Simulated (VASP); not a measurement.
# SiW (rocksalt type) (Fm-3m) in VASP: further runs

SiW (rocksalt type) is run at these levels: PBE; tasks: single point.

Program: VASP 6.6.1. These are calculated values, not measurements. Logs are shortened: lines on timing, memory, paths and dates and some standing lists are left out, and cuts for length are marked.

### 1 The cell of the first run

Symmetry: Fm-3m, No. 225, cubic system. The conventional cell has a = 5.027 Å, b = 5.027 Å, c = 5.027 Å, α = 90.00°, β = 90.00°, γ = 90.00°. W (site symmetry m-3m) has 6 Si at 2.51 Å within 3.3 Å. Within 3.3 Å of Si (site symmetry m-3m) lie 6 W at 2.51 Å.

### 2 Single point, PBE

Contents of INCAR:

```
SYSTEM = SiW
ALGO = Normal ; EDIFF = 1E-6
ENCUT = 500 ; GGA = PE
GGA_COMPAT = .FALSE. ; ISIF = 2
ISMEAR = -1 ; LASPH = .TRUE.
LCHARG = .FALSE. ; LREAL = .FALSE.
LWAVE = .FALSE. ; NBANDS = 16
NELM = 120 ; PREC = Accurate
SIGMA = 0.1
```

Contents of KPOINTS:

```
k-points
0
G
  14 14 14
  0 0 0
```

Contents of POSCAR:

```
SiW
1.0
    0.0000000000      2.5133033205      2.5133033205
    2.5133033205      0.0000000000      2.5133033205
    2.5133033205      2.5133033205      0.0000000000
W Si
1 1
Direct
    0.0000000000      0.0000000000      0.0000000000
    0.5000000000      0.5000000000      0.5000000000
```

Potentials or basis: VASP PAW PBE potentials, release 64 (W_sv, Si).

The run is started by

```sh
$ cat potpaw_PBE.64/W_sv/POTCAR potpaw_PBE.64/Si/POTCAR > POTCAR
$ mpirun -np 1 vasp_std > vasp.out
```

OUTCAR:

```text
SYSTEM = SiW
   EDIFF = 1E-6
   ENCUT = 500
   GGA = PE
   ISIF = 2
   ISMEAR = -1
   LASPH = .TRUE.
   LREAL = .FALSE.
   NELM = 120
   PREC = Accurate

 ion  position               nearest neighbor table
   1  0.000  0.000  0.000-   2 2.51   2 2.51   2 2.51   2 2.51   2 2.51   2 2.51
   2  0.500  0.500  0.500-   1 2.51   1 2.51   1 2.51   1 2.51   1 2.51   1 2.51

  LATTYP: Found a face centered cubic cell.
 ALAT       =     5.0266066410

  Lattice vectors:

 A1 = (   0.0000000000,   2.5133033205,   2.5133033205)
 A2 = (   2.5133033205,   0.0000000000,   2.5133033205)
 A3 = (   2.5133033205,   2.5133033205,   0.0000000000)

Analysis of symmetry for initial positions (statically):
=====================================================================
 Subroutine PRICEL returns:
 Original cell was already a primitive cell.

 Routine SETGRP: Setting up the symmetry group for a
 face centered cubic supercell.

 Subroutine GETGRP returns: Found 48 space group operations
 (whereof 48 operations were pure point group operations)
 out of a pool of 48 trial point group operations.

The static configuration has the point symmetry O_h .

Analysis of symmetry for dynamics (positions and initial velocities):
=====================================================================
 Subroutine PRICEL returns:
 Original cell was already a primitive cell.

 Routine SETGRP: Setting up the symmetry group for a
 face centered cubic supercell.

 Subroutine GETGRP returns: Found 48 space group operations
 (whereof 48 operations were pure point group operations)
 out of a pool of 48 trial point group operations.

The dynamic configuration has the point symmetry O_h .

 Subroutine INISYM returns: Found 48 space group operations
 (whereof 48 operations are pure point group operations),
 and found     1 'primitive' translations

----------------------------------------------------------------------------------------

                                     Primitive cell

  volume of cell :      31.7515

  direct lattice vectors                    reciprocal lattice vectors
     0.000000000  2.513303320  2.513303320    -0.198941368  0.198941368  0.198941368
     2.513303320  0.000000000  2.513303320     0.198941368 -0.198941368  0.198941368
     2.513303320  2.513303320  0.000000000     0.198941368  0.198941368 -0.198941368

  length of vectors
     3.554347642  3.554347642  3.554347642     0.344576557  0.344576557  0.344576557

  position of ions in fractional coordinates (direct lattice)
     0.000000000  0.000000000  0.000000000
     0.500000000  0.500000000  0.500000000

  ion indices of the primitive-cell ions
   primitive index   ion index
                 1           1
                 2           2

----------------------------------------------------------------------------------------

 KPOINTS: k-points

Automatic generation of k-mesh.
 Grid dimensions read from file:
 generate k-points for:   14   14   14

 Generating k-lattice:

  Cartesian coordinates                     Fractional coordinates (reciprocal lattice)
    -0.014210098  0.014210098  0.014210098     0.071428571  0.000000000  0.000000000
     0.014210098 -0.014210098  0.014210098     0.000000000  0.071428571  0.000000000
     0.014210098  0.014210098 -0.014210098     0.000000000  0.000000000  0.071428571

  Length of vectors
     0.024612611  0.024612611  0.024612611

  Shift w.r.t. Gamma in fractional coordinates (k-lattice)
     0.000000000  0.000000000  0.000000000

 Subroutine IBZKPT returns following result:
 ===========================================

 Found    104 irreducible k-points:

 Following reciprocal coordinates:
            Coordinates               Weight
  0.000000  0.000000  0.000000      1.000000
  0.071429  0.000000  0.000000      8.000000
  0.142857  0.000000  0.000000      8.000000
  0.214286  0.000000  0.000000      8.000000
  0.285714  0.000000  0.000000      8.000000
  0.357143  0.000000  0.000000      8.000000
[... 16 lines left out ...]
  0.214286  0.142857  0.000000     24.000000
  0.285714  0.142857  0.000000     24.000000
 [... further k-points ...]
   k-points           NKPTS =    104   k-points in BZ     NKDIM =    104   number of bands    NBANDS=     16
   number of dos      NEDOS =    301   number of ions     NIONS =      2
   total plane-waves  NPLWV =  21952
   dimension x,y,z NGX =    28 NGY =   28 NGZ =   28
   dimension x,y,z NGXF=    56 NGYF=   56 NGZF=   56
   ions per type =               1   1
   NGX,Y,Z   is equivalent  to a cutoff of  13.10, 13.10, 13.10 a.u.
   NGXF,Y,Z  is equivalent  to a cutoff of  26.19, 26.19, 26.19 a.u.
 SYSTEM =  SiW
   PREC   = accura    normal or accurate (medium, high low for compatibility)
   ISTART =      0    job   : 0-new  1-cont  2-samecut
   ICHARG =      2    charge: 1-file 2-atom 10-const
   ISPIN  =      1    spin polarized calculation?
   LNONCOLLINEAR =      F non collinear calculations
   LSORBIT =      F    spin-orbit coupling
   LASPH  =      T    aspherical Exc in radial PAW
   ENCUT  =  500.0 eV  36.75 Ry    6.06 a.u.   6.48  6.48  6.48*2*pi/ulx,y,z
   NELM   =    120;   NELMIN=  2; NELMDL= -5     # of ELM steps
   EDIFF  = 0.1E-05   stopping-criterion for ELM
   LREAL  =      F    real-space projection
   EDIFFG = 0.1E-04   stopping-criterion for IOM
   NSW    =      0    number of steps for IOM
   IBRION =     -1    ionic relax: 0-MD 1-quasi-New 2-CG
   NFREE  =      0    steps in history (QN), initial steepest desc. (CG)
   ISIF   =      2    stress and relaxation
   ISYM   =      2    0-nonsym 1-usesym 2-fastsym
   POTIM  = 0.5000    time-step for ionic-motion
   TEBEG  =    0.0;   TEEND  =   0.0 temperature during run
   PSTRESS=    0.0 pullay stress
   NELECT =      18.0000    total number of electrons
   NUPDOWN=      -1.0000    fix difference up-down
   EMIN   =  10.00;   EMAX   =-10.00  energy-range for DOS
   EFERMI =   0.00;   METHOD = LEGACY
   ISMEAR =    -1;   SIGMA  =   0.10  broadening in eV -4-tet -1-fermi 0-gaus
   EFERMI_NEDOS =   21; number of points for ismear=-14 and -15
   IALGO  =     38    algorithm
   IMIX   =      4    mixing-type and parameters
     AMIX     =   0.40;   BMIX     =  1.00
     AMIX_MAG =   1.60;   BMIX_MAG =  1.00
  volume/ion in A,a.u.               =      15.88       107.13
  Fermi-wavevector in a.u.,A,eV,Ry     =   1.354911  2.560410 24.977354  1.835784
  Thomas-Fermi vector in A             =   2.482043
   LORBIT       =      0    0 simple, 1 ext, 2 COOP (PROOUT), +10 PAW based schemes
   GGA     = PE    functional components
   LHFCALC =     F    Hartree Fock is set to
   AEXX    =    0.0000 exact exchange contribution
   IVDW    =     0    specifies the selected vdW correction
   LEPSILON=     F    determine dielectric tensor
   LRPA    =     F    only Hartree local field effects (RPA)
 non-spin polarized calculation
  energy-cutoff  :      500.00
  volume of cell :       31.75
 maximum number of plane-waves:       825
 NGX is ok and might be reduce to    28

 number of electron      17.9999999 magnetization

 Free energy of the ion-electron system (eV)
  ---------------------------------------------------
  ext. energy  EPLUGINS =         0.00000000
  ---------------------------------------------------
  free energy    TOTEN  =       -17.24842405 eV

  energy without entropy =      -17.19355694  energy(sigma->0) =      -17.22099050

 E-fermi :  10.0784     XC(G=0): -12.1473

 val. band max:       10.0782983696   @ k =  -0.2143   0.3571   0.1429
 cond. band min:      10.1056069270   @ k =  -0.2857   0.2857   0.0000
 fundamental gap:      0.0273085574
 Fermi energy:        10.0783628473

 k-point     1 :       0.0000    0.0000    0.0000
  band No.  band energies     occupation
      1     -64.3243      2.00000
      2     -28.5137      2.00000
      3     -28.5137      2.00000
      4     -28.5137      2.00000
      5      -1.9808      2.00000
      6       8.0446      2.00000
[... 8 lines left out ...]
     15      19.6444      0.00000
     16      24.1856      0.00000

 k-point     2 :       0.0714    0.0000    0.0000
  band No.  band energies     occupation
      1     -64.3240      2.00000
      2     -28.5206      2.00000
      3     -28.5147      2.00000
      4     -28.5147      2.00000
      5      -1.8722      2.00000
      6       7.8707      2.00000
[... 8 lines left out ...]
     15      19.9855      0.00000
     16      23.4325      0.00000

 k-point     3 :       0.1429    0.0000    0.0000
  band No.  band energies     occupation
      1     -64.3233      2.00000
      2     -28.5397      2.00000
      3     -28.5173      2.00000
      4     -28.5173      2.00000
      5      -1.5508      2.00000
      6       7.3767      2.00000
[... 8 lines left out ...]
     15      20.6810      0.00000
     16      22.4600      0.00000

 k-point     4 :       0.2143    0.0000    0.0000
  band No.  band energies     occupation
      1     -64.3223      2.00000
      2     -28.5672      2.00000
      3     -28.5212      2.00000
      4     -28.5212      2.00000
      5      -1.0301      2.00000
      6       6.6305      2.00000
[... 8 lines left out ...]
     15      21.3445      0.00000
     16      21.4521      0.00000

 k-point     5 :       0.2857    0.0000    0.0000
  band No.  band energies     occupation
      1     -64.3213      2.00000
      2     -28.5976      2.00000
      3     -28.5254      2.00000
      4     -28.5254      2.00000
      5      -0.3322      2.00000
      6       5.7127      2.00000
[... 8 lines left out ...]
     15      20.1345      0.00000
     16      20.1345      0.00000

 k-point     6 :       0.3571    0.0000    0.0000
  band No.  band energies     occupation
      1     -64.3203      2.00000
      2     -28.6248      2.00000
      3     -28.5293      2.00000
      4     -28.5293      2.00000
      5       0.5125      2.00000
      6       4.6953      2.00000
[... 8 lines left out ...]
     15      19.2740      0.00000
     16      19.2740      0.00000

 k-point     7 :       0.4286    0.0000    0.0000
  band No.  band energies     occupation
      1     -64.3196      2.00000
      2     -28.6435      2.00000
      3     -28.5319      2.00000
      4     -28.5319      2.00000
      5       1.4612      2.00000
      6       3.6402      2.00000
[... 8 lines left out ...]
     15      19.4387      0.00000
     16      19.4387      0.00000

 k-point     8 :       0.5000    0.0000    0.0000
  band No.  band energies     occupation
      1     -64.3193      2.00000
      2     -28.6502      2.00000
      3     -28.5328      2.00000
      4     -28.5328      2.00000
      5       2.2711      2.00000
      6       2.7948      2.00000
[... 8 lines left out ...]
     15      19.7801      0.00000
     16      19.7801      0.00000

 k-point     9 :       0.0714    0.0714    0.0000
  band No.  band energies     occupation
      1     -64.3239      2.00000
      2     -28.5203      2.00000
      3     -28.5162      2.00000
      4     -28.5162      2.00000
      5      -1.8368      2.00000
      6       7.9115      2.00000
[... 8 lines left out ...]
     15      20.1229      0.00000
     16      23.3215      0.00000
[... 172 lines left out ...]
 k-point    19 :      -0.2143    0.0714    0.0000
  band No.  band energies     occupation
      1     -64.3218      2.00000
      2     -28.5782      2.00000
      3     -28.5289      2.00000
      4     -28.5211      2.00000
      5      -0.7325      2.00000
      6       6.2989      2.00000
[... 8 lines left out ...]
     15      20.0955      0.00000
     16      21.2679      0.00000

 k-point    20 :      -0.1429    0.0714    0.0000
  band No.  band energies     occupation
      1     -64.3228      2.00000
      2     -28.5506      2.00000
      3     -28.5239      2.00000
      4     -28.5174      2.00000
      5      -1.3080      2.00000
      6       7.1246      2.00000
[... 8 lines left out ...]
     15      20.4316      0.00000
     16      22.0168      0.00000

 k-point    21 :      -0.0714    0.0714    0.0000
  band No.  band energies     occupation
      1     -64.3236      2.00000
      2     -28.5300      2.00000
      3     -28.5188      2.00000
      4     -28.5151      2.00000
      5      -1.6935      2.00000
      6       7.6725      2.00000
[... 8 lines left out ...]
     15      20.4501      0.00000
     16      22.4207      0.00000

 k-point    22 :       0.1429    0.1429    0.0000
  band No.  band energies     occupation
      1     -64.3230      2.00000
      2     -28.5386      2.00000
      3     -28.5232      2.00000
      4     -28.5232      2.00000
      5      -1.4214      2.00000
      6       7.1186      2.00000
[... 8 lines left out ...]
     15      21.4188      0.00000
     16      22.0141      0.00000

 k-point    23 :       0.2143    0.1429    0.0000
  band No.  band energies     occupation
      1     -64.3223      2.00000
      2     -28.5564      2.00000
      3     -28.5280      2.00000
      4     -28.5268      2.00000
      5      -1.0568      2.00000
      6       6.5531      2.00000
[... 8 lines left out ...]
     15      20.3881      0.00000
     16      21.3488      0.00000

 k-point    24 :       0.2857    0.1429    0.0000
  band No.  band energies     occupation
      1     -64.3214      2.00000
      2     -28.5811      2.00000
      3     -28.5328      2.00000
      4     -28.5310      2.00000
      5      -0.5133      2.00000
      6       5.9286      2.00000
[... 8 lines left out ...]
     15      19.9582      0.00000
     16      20.6342      0.00000

 [... further k-points ...]

------------------------ aborting loop because EDIFF is reached ----------------------------------------

  FORCE on cell =-STRESS in cart. coord.  units (eV):
  Direction    XX          YY          ZZ          XY          YZ          ZX
  --------------------------------------------------------------------------------------
  -------------------------------------------------------------------------------------
  Total        0.0171763      0.0171763      0.0171763      0.0000000      0.0000000     -0.0000000
  in kB        0.8667118      0.8667118      0.8667118      0.0000000      0.0000000     -0.0000000
  external PRESSURE =       0.8667118 kB  Pullay stress =       0.0000000 kB

 VOLUME and BASIS-vectors are now :
 -----------------------------------------------------------------------------
  energy-cutoff  :      500.00
  volume of cell :       31.75
      direct lattice vectors                 reciprocal lattice vectors
     0.000000000  2.513303320  2.513303320    -0.198941368  0.198941368  0.198941368
     2.513303320  0.000000000  2.513303320     0.198941368 -0.198941368  0.198941368
     2.513303320  2.513303320  0.000000000     0.198941368  0.198941368 -0.198941368

 POSITION                                       TOTAL-FORCE (eV/Angst)
 -----------------------------------------------------------------------------------
      0.00000      0.00000      0.00000         0.000000      0.000000      0.000000
      2.51330      2.51330      2.51330        -0.000000     -0.000000     -0.000000
 -----------------------------------------------------------------------------------
    total drift:                               -0.000000      0.000000      0.000000

  FREE ENERGIE OF THE ION-ELECTRON SYSTEM (eV)
  ---------------------------------------------------
  free  energy   TOTEN  =       -17.2484240487 eV

  energy  without entropy=      -17.1935569425  energy(sigma->0) =      -17.22099050
```

It took 59 s on 1 thread of Intel Xeon (Emerald Rapids), shared host; peak memory 0.19 GiB.

Results:

```
Free energy            : -17.2484 eV
Pressure               : 0.1 GPa
Band gap on the k mesh : zero (bands 9 and 10 overlap by 2.32 eV)
```

Caveat: spin-orbit coupling is left out, which moves the levels of the heavy elements.

### 3 Single point, PBE (10.75 Å³/atom)

This run uses another cell than the first one, of 10.75 Å³/atom.

Contents of INCAR:

```
SYSTEM = SiW
PREC = Accurate
ENCUT = 500
EDIFF = 1E-6
ISMEAR = -1
SIGMA = 0.1
LREAL = .False.
LASPH = .True.
NELM = 120
ALGO = Normal
ISIF = 2
LWAVE = .False.
LCHARG = .False.
GGA = PE
NBANDS = 16
GGA_COMPAT = .False.
```

Contents of KPOINTS:

```
Automatic mesh
0
Gamma
  15 15 15
  0 0 0
```

Contents of POSCAR:

```
SiW
1.0
    0.0000000000      2.2068583649      2.2068583649
    2.2068583649      0.0000000000      2.2068583649
    2.2068583649      2.2068583649      0.0000000000
W Si
1 1
Direct
    0.0000000000      0.0000000000      0.0000000000
    0.5000000000      0.5000000000      0.5000000000
```

Potentials or basis: VASP PAW PBE potentials, release 64 (W_sv, Si).

The run is started by

```sh
$ cat potpaw_PBE.64/W_sv/POTCAR potpaw_PBE.64/Si/POTCAR > POTCAR
$ mpirun -np 1 vasp_std > vasp.out
```

Run time: 26 s. Hardware: 1 thread of Intel Xeon 8481C, shared host; peak memory 0.17 GiB.

Results (log left out):

| Item | Value |
| --- | --- |
| Free energy | -13.4921 eV |
| Pressure | 162.5 GPa |
| Band gap on the k mesh | zero (bands 9 and 10 overlap by 4.09 eV) |

Levels at points of the mesh, in eV from the Fermi level:
```
           k point  band 6  band 7  band 8  band 9  band 10  band 11  band 12  band 13
(0.00, 0.00, 0.00)   -3.87   -3.87   -3.87   -2.64    -2.64     3.68     3.68     3.68
```

Caveat: the cell stands under pressure; spin-orbit coupling is left out, which moves the levels of the heavy elements.

The gap in the log of VASP goes by the Fermi energy; the results here count the filled bands.